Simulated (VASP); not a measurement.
# TiTe (R-3m) in VASP: relaxation of shape and atoms at fixed volume with PBE

Aim: the relaxation of shape and atoms at fixed volume of TiTe with PBE.

Everything below comes from runs of VASP 6.6.1. Logs are shortened: lines on timing, memory, paths and dates and some standing lists are left out, and cuts for length are marked.

### 1 The cell of the first run

The structure is trigonal, space group R-3m (No. 166). Conventional cell: a = 4.114 Å, b = 4.114 Å, c = 9.818 Å, α = 90.00°, β = 90.00°, γ = 120.00°. Ti (site symmetry -3m) has 6 Te at 2.88 Å within 3.8 Å. Te (site symmetry -3m) has 6 Ti at 2.88 Å within 3.8 Å.

### 2 Relaxation of shape and atoms at fixed volume, PBE, collinear spin, antiferromagnetic start (volume scaled by 1.020)

Input file INCAR:

```
PREC = Accurate
ENCUT = 500
EDIFF = 1E-7
ISMEAR = 0
SIGMA = 0.05
LREAL = False
LASPH = True
NELM = 200
ALGO = Normal
ISIF = 4
LWAVE = False
LCHARG = False
ISPIN = 2
MAGMOM = 1.39 -1.39 0 0
LORBIT = 11
LMAXMIX = 4
GGA = PE
IBRION = 2
NSW = 60
EDIFFG = -0.01
GGA_COMPAT = False
NELMIN = 4
```

Input file KPOINTS:

```
regular mesh
0
Gamma
  10 10 5
```

Input file POSCAR:

```
TiTe
1.0
    0.0000000000      2.9091018239      2.9091018239
    2.9091018239      0.0000000000      2.9091018239
    5.7182379515      5.7182379515      0.0999656963
Ti Te
2 2
Direct
    0.5000000000      0.5000000000      0.2500000000
    0.5000000000      0.5000000000      0.7500000000
   -0.0000023729     -0.0000023729      0.0000035594
    0.0000023729      0.0000023729      0.4999964406
```

Potentials or basis: VASP PAW PBE potentials, release 64 (Ti_sv, Te).

Command:

```sh
cat potpaw_PBE.64/Ti_sv/POTCAR potpaw_PBE.64/Te/POTCAR > POTCAR
mpirun -np 1 vasp_std > vasp.out
```

OUTCAR:

```text
PREC = Accurate
   ENCUT = 500
   EDIFF = 1E-7
   ISMEAR = 0
   LREAL = False
   LASPH = True
   NELM = 200
   ISIF = 4
   ISPIN = 2
   LORBIT = 11
   GGA = PE
   IBRION = 2
   NSW = 60
   EDIFFG = -0.01
   NELMIN = 4

 ion  position               nearest neighbor table
   1  0.500  0.500  0.250-   4 2.88   4 2.88   3 2.88   3 2.88   3 2.88   4 2.88
   2  0.500  0.500  0.750-   4 2.88   3 2.88   4 2.88   3 2.88   3 2.88   4 2.88
   3  1.000  1.000  0.000-   1 2.88   1 2.88   1 2.88   2 2.88   2 2.88   2 2.88
   4  0.000  0.000  0.500-   1 2.88   1 2.88   1 2.88   2 2.88   2 2.88   2 2.88

  LATTYP: Found a trigonal (rhomboedric) cell.
 ALAT       =     6.9628109867
 COS(alpha) =     0.8254384324

  Lattice vectors:

 A1 = (   5.7182379515,   2.8091361276,  -2.8091361276)
 A2 = (   2.8091361276,   2.8091361276,  -5.7182379515)
 A3 = (   2.8091361276,   5.7182379515,  -2.8091361276)

Analysis of symmetry for initial positions (statically):
=====================================================================
 Subroutine PRICEL returns following result:

  LATTYP: Found a trigonal (rhomboedric) cell.
 ALAT       =     4.0437137535
 COS(alpha) =     0.4824443728
[... 12 lines left out ...]
 Subroutine GETGRP returns: Found 12 space group operations
 (whereof 12 operations were pure point group operations)
 out of a pool of 12 trial point group operations.

The static configuration has the point symmetry D_3d.

Analysis of symmetry for dynamics (positions and initial velocities):
=====================================================================
 Subroutine PRICEL returns following result:

  LATTYP: Found a trigonal (rhomboedric) cell.
 ALAT       =     4.0437137535
 COS(alpha) =     0.4824443728
[... 12 lines left out ...]
 Subroutine GETGRP returns: Found 12 space group operations
 (whereof 12 operations were pure point group operations)
 out of a pool of 12 trial point group operations.

The dynamic configuration has the point symmetry D_3d.

Analysis of structural, dynamic, and magnetic symmetry:
=====================================================================
 Subroutine PRICEL returns following result:

  LATTYP: Found a trigonal (rhomboedric) cell.
 ALAT       =     4.0437137535
 COS(alpha) =     0.4824443728
[... 12 lines left out ...]
 Subroutine GETGRP returns: Found 12 space group operations
 (whereof 12 operations were pure point group operations)
 out of a pool of 12 trial point group operations.

The overall configuration has the point symmetry D_3d.

 Subroutine INISYM returns: Found 12 space group operations
 (whereof 12 operations are pure point group operations),
[... 120 lines left out ...]
   LORBIT       =     11    0 simple, 1 ext, 2 COOP (PROOUT), +10 PAW based schemes
   GGA     = PE    functional components
   LHFCALC =     F    Hartree Fock is set to
   AEXX    =    0.0000 exact exchange contribution
   IVDW    =     0    specifies the selected vdW correction
   LEPSILON=     F    determine dielectric tensor
   LRPA    =     F    only Hartree local field effects (RPA)
 conjugate gradient relaxation of ions
 spin polarized calculation
 Gauss-broadening in eV      SIGMA  =   0.05
  energy-cutoff  :      500.00
  volume of cell :       95.94
 maximum number of plane-waves:      2459
 NGX is ok and might be reduce to    30
   NGX = 15   NGY = 15   NGZ = 29

 number of electron      35.9999991 magnetization      -0.0000000

 Free energy of the ion-electron system (eV)
  ---------------------------------------------------
  ext. energy  EPLUGINS =         0.00000000
  ---------------------------------------------------
  free energy    TOTEN  =       -23.40002143 eV

  energy without entropy =      -23.38787673  energy(sigma->0) =      -23.39394908

 E-fermi :   8.4491     XC(G=0): -10.2629

 val. band max:        8.4486239877   @ k =  -0.3000   0.2000  -0.0000
 cond. band min:       8.4497519134   @ k =  -0.3000   0.2000  -0.0000
 fundamental gap:      0.0011279257
 Fermi energy:         8.4491145430

 spin component 1

 k-point     1 :       0.0000    0.0000    0.0000
  band No.  band energies     occupation
      1     -49.5401      1.00000
      2     -48.3157      1.00000
      3     -25.8901      1.00000
      4     -25.8249      1.00000
      5     -25.8249      1.00000
      6     -24.6501      1.00000
[... 589 lines left out ...]
     21       9.3304      0.00000
     22       9.7028      0.00000

 [... further k-points ...]

 spin component 2

 k-point     1 :       0.0000    0.0000    0.0000
  band No.  band energies     occupation
      1     -49.5387      1.00000
      2     -48.3172      1.00000
      3     -25.8887      1.00000
      4     -25.8234      1.00000
      5     -25.8234      1.00000
      6     -24.6515      1.00000
[... 589 lines left out ...]
     21       9.3303      0.00000
     22       9.7025      0.00000

 [... further k-points ...]
[... 5 lines left out ...]
  --------------------------------------------------------------------------------------
  -------------------------------------------------------------------------------------
  Total       -0.7010959     -0.7010959     -0.7010959      0.0393398     -0.0393398     -0.0393398
  in kB      -11.7082180    -11.7082180    -11.7082180      0.6569697     -0.6569697     -0.6569697
  external PRESSURE =     -11.7082180 kB  Pullay stress =       0.0000000 kB

 VOLUME and BASIS-vectors are now :
 -----------------------------------------------------------------------------
  energy-cutoff  :      500.00
  volume of cell :       95.94
      direct lattice vectors                 reciprocal lattice vectors
     0.000000000  2.909101824  2.909101824    -0.173389948  0.170358762  0.173389948
     2.909101824  0.000000000  2.909101824     0.170358762 -0.173389948  0.173389948
     5.718237951  5.718237951  0.099965696     0.088210568  0.088210568 -0.088210568

 POSITION                                       TOTAL-FORCE (eV/Angst)
 -----------------------------------------------------------------------------------
      2.88411      2.88411      2.93409         0.000000      0.000000      0.000000
      5.74323      5.74323      2.98408         0.000000      0.000000      0.000000
      2.90912      2.90912      5.81819        -0.000000     -0.000000     -0.000000
      2.85911      2.85911      0.05000         0.000000      0.000000      0.000000
 -----------------------------------------------------------------------------------
    total drift:                                0.000000      0.000000      0.000000

  FREE ENERGIE OF THE ION-ELECTRON SYSTEM (eV)
  ---------------------------------------------------
  free  energy   TOTEN  =       -23.4000214313 eV

  energy  without entropy=      -23.3878767339  energy(sigma->0) =      -23.39394908

 reached required accuracy - stopping structural energy minimisation

 total charge

# of ion       s       p       d       tot
------------------------------------------
    1        2.123   6.046   2.000  10.170
    2        2.123   6.046   2.000  10.170
    3        1.335   2.110   0.047   3.491
    4        1.335   2.110   0.047   3.491
--------------------------------------------------
tot          6.916  16.312   4.094  27.323

 magnetization (x)

# of ion       s       p       d       tot
------------------------------------------
    1        0.015   0.014   1.240   1.269
    2       -0.015  -0.014  -1.240  -1.269
    3        0.000   0.000   0.000   0.000
    4        0.000   0.000   0.000   0.000
--------------------------------------------------
tot          0.000   0.000   0.000   0.000
```

Run time: 8.9 min. Hardware: 1 thread of Intel Xeon 8259CL, shared host; peak memory 0.38 GiB.

What came out:

```yaml
Free_energy: -23.4000 eV
Pressure_after_relaxing: -1.2 GPa
Band_gap_on_the_k_mesh: zero (filled and empty bands overlap)
Net_moment: 0.00 μB per cell
Site_moments: Ti +1.27, -1.27; Te +0.00 μB
Valence_electrons_inside_the_program's_atomic_spheres: Ti 10.17; Te 3.49
```

Final structure:
```
CELL_PARAMETERS angstrom
0.00000 2.90910 2.90910
2.90910 0.00000 2.90910
5.71824 5.71824 0.09997
ATOMIC_POSITIONS crystal
Ti 0.50000 0.50000 0.25000
Ti 0.50000 0.50000 0.75000
Te 0.00000 0.00000 0.00000
Te 0.00000 0.00000 0.50000
```

Levels at points of the mesh, in eV from the Fermi level:
Spin up:
```
           k point  band 15  band 16  band 17  band 18  band 19  band 20  band 21  band 22
(0.00, 0.00, 0.00)    -1.36    -1.13    -0.75    -0.75    -0.59    -0.15    -0.15     1.01
(0.50, 0.00, 0.00)    -3.20    -2.99    -1.70     0.06     0.14     0.34     0.89     0.97
```
Spin down:
| k point | band 16 | band 17 | band 18 | band 19 | band 20 | band 21 |
| --- | --- | --- | --- | --- | --- | --- |
| (0.00, 0.00, 0.00) | -1.13 | -0.75 | -0.75 | -0.59 | -0.15 | -0.15 |
| (0.50, 0.00, 0.00) | -2.99 | -1.70 | 0.06 | 0.15 | 0.34 | 0.89 |

Caveat: the relaxation stopped at its first step, so nothing moved; spin-orbit coupling is left out, which moves the levels of the heavy elements.
